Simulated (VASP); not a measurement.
# BeH2 (I4/mmm) in VASP: further runs, part 2 of 2

VASP 6.6.1.

## (3) Relaxation of cell and atoms, PBE

INCAR reads:

```
SYSTEM = BeH2
PREC = Accurate ; ENCUT = 600
EDIFF = 1E-7 ; ISMEAR = 0
SIGMA = 0.15 ; LREAL = .False.
LASPH = .True. ; NELM = 120
ALGO = Normal ; ISIF = 3
LWAVE = .False. ; LCHARG = .False.
GGA = PE ; IBRION = 2
NSW = 36 ; EDIFFG = -0.08
GGA_COMPAT = .False. ; NELMIN = 4
```

KPOINTS reads:

```
Automatic mesh
0
Gamma
  5 5 5
  0 0 0
```

POSCAR reads:

```
BeH2
1.0
   -1.5764400400      1.5764400400      5.4853940100
    1.5764400400     -1.5764400400      5.4853940100
    1.5764400400      1.5764400400     -5.4853940100
Be H
2 4
Direct
    0.1366599900      0.1366599900      0.0000000000
    0.8633400100      0.8633400100      0.0000000000
    0.5000000000      0.0000000000      0.5000000000
    0.0000000000      0.5000000000      0.5000000000
    0.3282499900      0.3282499900      0.0000000000
    0.6717500100      0.6717500100      0.0000000000
```

Potentials or basis: VASP PAW PBE potentials, release 64 (Be, H).

On the command line:

```console
> cat potpaw_PBE.64/Be/POTCAR potpaw_PBE.64/H/POTCAR > POTCAR
> mpirun -np 1 vasp_std > vasp.out
```

OUTCAR:

```text
SYSTEM = BeH2
   PREC = Accurate
   ENCUT = 600
   EDIFF = 1E-7
   ISMEAR = 0
   LREAL = .False.
   LASPH = .True.
   NELM = 120
   ISIF = 3
   GGA = PE
   IBRION = 2
   NSW = 36
   EDIFFG = -0.08
   NELMIN = 4

 ion  position               nearest neighbor table
   1  0.137  0.137  0.000-
   2  0.863  0.863  0.000-
   3  0.500  0.000  0.500-
   4  0.000  0.500  0.500-
   5  0.328  0.328  0.000-
   6  0.672  0.672  0.000-

  LATTYP: Found a body centered tetragonal cell.
 ALAT       =     3.1528800800
 C/A-ratio  =     3.4796084030

  Lattice vectors:

 A1 = (  -1.5764400400,   1.5764400400,   5.4853940100)
 A2 = (   1.5764400400,  -1.5764400400,   5.4853940100)
 A3 = (   1.5764400400,   1.5764400400,  -5.4853940100)

Analysis of symmetry for initial positions (statically):
=====================================================================
 Subroutine PRICEL returns:
 Original cell was already a primitive cell.

 Routine SETGRP: Setting up the symmetry group for a
 body centered tetragonal supercell.

 Subroutine GETGRP returns: Found 16 space group operations
 (whereof 16 operations were pure point group operations)
 out of a pool of 16 trial point group operations.

The static configuration has the point symmetry D_4h.

Analysis of symmetry for dynamics (positions and initial velocities):
=====================================================================
 Subroutine PRICEL returns:
 Original cell was already a primitive cell.

 Routine SETGRP: Setting up the symmetry group for a
 body centered tetragonal supercell.

 Subroutine GETGRP returns: Found 16 space group operations
 (whereof 16 operations were pure point group operations)
 out of a pool of 16 trial point group operations.

The dynamic configuration has the point symmetry D_4h.

 Subroutine INISYM returns: Found 16 space group operations
 (whereof 16 operations are pure point group operations),
 and found     1 'primitive' translations

----------------------------------------------------------------------------------------

                                     Primitive cell

  volume of cell :      54.5284

  direct lattice vectors                    reciprocal lattice vectors
    -1.576440040  1.576440040  5.485394010     0.000000000  0.317170325  0.091151155
     1.576440040 -1.576440040  5.485394010     0.317170325  0.000000000  0.091151155
     1.576440040  1.576440040 -5.485394010     0.317170325  0.317170325  0.000000000

  length of vectors
     5.921137884  5.921137884  5.921137884     0.330008406  0.330008406  0.448546575

  position of ions in fractional coordinates (direct lattice)
     0.136659990  0.136659990  0.000000000
     0.863340010  0.863340010  0.000000000
     0.500000000  0.000000000  0.500000000
     0.000000000  0.500000000  0.500000000
     0.328249990  0.328249990  0.000000000
     0.671750010  0.671750010  0.000000000

  ion indices of the primitive-cell ions
   primitive index   ion index
                 1           1
                 2           2
                 3           3
                 4           4
                 5           5
                 6           6

----------------------------------------------------------------------------------------

 KPOINTS: Automatic mesh

Automatic generation of k-mesh.
 Grid dimensions read from file:
 generate k-points for:    5    5    5

 Generating k-lattice:

  Cartesian coordinates                     Fractional coordinates (reciprocal lattice)
     0.000000000  0.063434065  0.018230231     0.200000000  0.000000000  0.000000000
     0.063434065  0.000000000  0.018230231     0.000000000  0.200000000  0.000000000
     0.063434065  0.063434065  0.000000000     0.000000000  0.000000000  0.200000000

  Length of vectors
     0.066001681  0.066001681  0.089709315

  Shift w.r.t. Gamma in fractional coordinates (k-lattice)
     0.000000000  0.000000000  0.000000000

 Subroutine IBZKPT returns following result:
 ===========================================

 Found     18 irreducible k-points:

 Following reciprocal coordinates:
            Coordinates               Weight
  0.000000  0.000000  0.000000      1.000000
  0.200000  0.000000 -0.000000      8.000000
  0.400000  0.000000 -0.000000      8.000000
  0.200000  0.200000 -0.000000      8.000000
  0.400000  0.200000  0.000000     16.000000
 -0.400000  0.200000  0.000000     16.000000
[... 10 lines left out ...]
 -0.400000  0.400000  0.400000      4.000000
 -0.400000 -0.400000  0.400000      2.000000
   k-points           NKPTS =     18   k-points in BZ     NKDIM =     18   number of bands    NBANDS=      8
   number of dos      NEDOS =    301   number of ions     NIONS =      6
   total plane-waves  NPLWV = 110592
   dimension x,y,z NGX =    48 NGY =   48 NGZ =   48
   dimension x,y,z NGXF=    96 NGYF=   96 NGZF=   96
   ions per type =               2   4
   NGX,Y,Z   is equivalent  to a cutoff of  13.48, 13.48, 13.48 a.u.
   NGXF,Y,Z  is equivalent  to a cutoff of  26.95, 26.95, 26.95 a.u.
 SYSTEM =  BeH2
   PREC   = accura    normal or accurate (medium, high low for compatibility)
   ISTART =      0    job   : 0-new  1-cont  2-samecut
   ICHARG =      2    charge: 1-file 2-atom 10-const
   ISPIN  =      1    spin polarized calculation?
   LNONCOLLINEAR =      F non collinear calculations
   LSORBIT =      F    spin-orbit coupling
   LASPH  =      T    aspherical Exc in radial PAW
   ENCUT  =  600.0 eV  44.10 Ry    6.64 a.u.  11.83 11.83 11.83*2*pi/ulx,y,z
   NELM   =    120;   NELMIN=  4; NELMDL= -5     # of ELM steps
   EDIFF  = 0.1E-06   stopping-criterion for ELM
   LREAL  =      F    real-space projection
   EDIFFG = -.8E-01   stopping-criterion for IOM
   NSW    =     36    number of steps for IOM
   IBRION =      2    ionic relax: 0-MD 1-quasi-New 2-CG
   NFREE  =      1    steps in history (QN), initial steepest desc. (CG)
   ISIF   =      3    stress and relaxation
   ISYM   =      2    0-nonsym 1-usesym 2-fastsym
   POTIM  = 0.5000    time-step for ionic-motion
   TEBEG  =    0.0;   TEEND  =   0.0 temperature during run
   PSTRESS=    0.0 pullay stress
   NELECT =       8.0000    total number of electrons
   NUPDOWN=      -1.0000    fix difference up-down
   EMIN   =  10.00;   EMAX   =-10.00  energy-range for DOS
   EFERMI =   0.00;   METHOD = LEGACY
   ISMEAR =     0;   SIGMA  =   0.15  broadening in eV -4-tet -1-fermi 0-gaus
   EFERMI_NEDOS =   21; number of points for ismear=-14 and -15
   IALGO  =     38    algorithm
   IMIX   =      4    mixing-type and parameters
     AMIX     =   0.40;   BMIX     =  1.00
     AMIX_MAG =   1.60;   BMIX_MAG =  1.00
  volume/ion in A,a.u.               =       9.09        61.33
  Fermi-wavevector in a.u.,A,eV,Ry     =   0.863437  1.631659 10.143459  0.745523
  Thomas-Fermi vector in A             =   1.981386
   LORBIT       =      0    0 simple, 1 ext, 2 COOP (PROOUT), +10 PAW based schemes
   GGA     = PE    functional components
   LHFCALC =     F    Hartree Fock is set to
   AEXX    =    0.0000 exact exchange contribution
   IVDW    =     0    specifies the selected vdW correction
   LEPSILON=     F    determine dielectric tensor
   LRPA    =     F    only Hartree local field effects (RPA)
 conjugate gradient relaxation of ions
 non-spin polarized calculation
 Gauss-broadening in eV      SIGMA  =   0.15
  energy-cutoff  :      600.00
  volume of cell :       54.53
 maximum number of plane-waves:      1832
   NGX = 23   NGY = 23   NGZ = 23

--------------------------------------- Ionic step        1  -------------------------------------------

 number of electron       8.0000001 magnetization

 Free energy of the ion-electron system (eV)
  ---------------------------------------------------
  ext. energy  EPLUGINS =         0.00000000
  ---------------------------------------------------
  free energy    TOTEN  =       -15.14779859 eV

  energy without entropy =      -15.12509349  energy(sigma->0) =      -15.13644604

------------------------ aborting loop because EDIFF is reached ----------------------------------------

  FORCE on cell =-STRESS in cart. coord.  units (eV):
  Direction    XX          YY          ZZ          XY          YZ          ZX
  --------------------------------------------------------------------------------------
  -------------------------------------------------------------------------------------
  Total       -7.0013761     -7.0013761     -9.8472122      0.0000000     -0.0000000      0.0000000
  in kB     -205.7175082   -205.7175082   -289.3351170      0.0000000     -0.0000000      0.0000000
  external PRESSURE =    -233.5900445 kB  Pullay stress =       0.0000000 kB
[... 715 lines left out ...]
  energy  without entropy=      -18.4254676845  energy(sigma->0) =      -18.42880919

--------------------------------------- Ionic step        9  -------------------------------------------

 number of electron       8.0000000 magnetization

 Free energy of the ion-electron system (eV)
  ---------------------------------------------------
  ext. energy  EPLUGINS =         0.00000000
  ---------------------------------------------------
  free energy    TOTEN  =       -18.44255232 eV

  energy without entropy =      -18.43622178  energy(sigma->0) =      -18.43938705

 E-fermi :   5.2981     XC(G=0): -10.3638

 val. band max:        5.2515226962   @ k =   0.2000   0.2000   0.2000
 cond. band min:       5.6065798217   @ k =  -0.4000   0.4000   0.0000
 fundamental gap:      0.3550571255
 Fermi energy:         5.2981100059

 k-point     1 :       0.0000    0.0000    0.0000
  band No.  band energies     occupation
      1      -8.5788      2.00000
      2      -3.2043      2.00000
      3       0.8148      2.00000
      4       7.6712      0.00000
      5      10.7792      0.00000
      6      11.8315      0.00000
      7      12.0002      0.00000
      8      12.0002      0.00000
[... 218 lines left out ...]
  FREE ENERGIE OF THE ION-ELECTRON SYSTEM (eV)
  ---------------------------------------------------
  free  energy   TOTEN  =       -18.4425523245 eV

  energy  without entropy=      -18.4362217793  energy(sigma->0) =      -18.43938705

 reached required accuracy - stopping structural energy minimisation
```

Wall time 5 min (1 thread of Intel Xeon 8259CL, shared host); peak memory 0.34 GiB.

What came out:

```
Free energy                           : -18.4426 eV
Relaxed volume                        : 4.91 Å³/atom
Relaxed cell                          : a = 4.563 Å, b = 4.563 Å, c = 4.563 Å, α = 146.09°, β = 146.09°, γ = 48.72°
Space group after relaxing (to 0.1 Å) : I4/mmm (No. 139)
Energy gained by relaxing             : 549.1 meV/atom
Ionic steps                           : 9
Pressure after relaxing               : 1.4 GPa
Largest force after relaxing          : 0.069 eV/Å
Band gap on the k mesh                : zero (bands 4 and 5 overlap by 3.39 eV)
```

Forces in eV/Å, atoms in the order of the input:
```
Be   0.000  0.000 -0.069
Be   0.000  0.000  0.069
H    0.000  0.000  0.000
H    0.000  0.000  0.000
H    0.000  0.000  0.010
H    0.000  0.000 -0.010
```

Stress tensor (GPa, compression positive):
```
 2.29  0.00  0.00
 0.00  2.29  0.00
 0.00  0.00 -0.32
```

The path:
```csv
step,energy change (eV),largest force (eV/Å),pressure (GPa),volume (Å³)
1,0.0000,0.7705,-23.36,54.53
2,-1.5910,0.7644,-22.68,44.72
3,-2.1829,2.5129,50.10,22.37
4,-3.0711,0.6388,-10.63,33.11
5,-3.2341,0.5978,2.88,28.70
6,-3.2392,0.4858,-0.05,29.41
7,-3.2818,0.1822,1.06,29.26
8,-3.2844,0.1484,1.47,29.21
9,-3.2948,0.0685,1.42,29.46
```

Final structure:
```
CELL_PARAMETERS angstrom
-1.33097 1.33097 4.15714
1.33097 -1.33097 4.15714
1.33097 1.33097 -4.15714
ATOMIC_POSITIONS crystal
Be 0.13282 0.13282 0.00000
Be 0.86718 0.86718 0.00000
H 0.50000 0.00000 0.50000
H 0.00000 0.50000 0.50000
H 0.31319 0.31319 0.00000
H 0.68681 0.68681 0.00000
```

Caveat: the k points lie up to 0.50 Å⁻¹ apart in the final cell, too coarse for converged energies and pressures of a metal; the volume moved by over 15 % at a fixed basis, so the end points are rough; the relaxation stopped at a loose force limit of 0.08 eV/Å, so its end isn't a converged minimum.
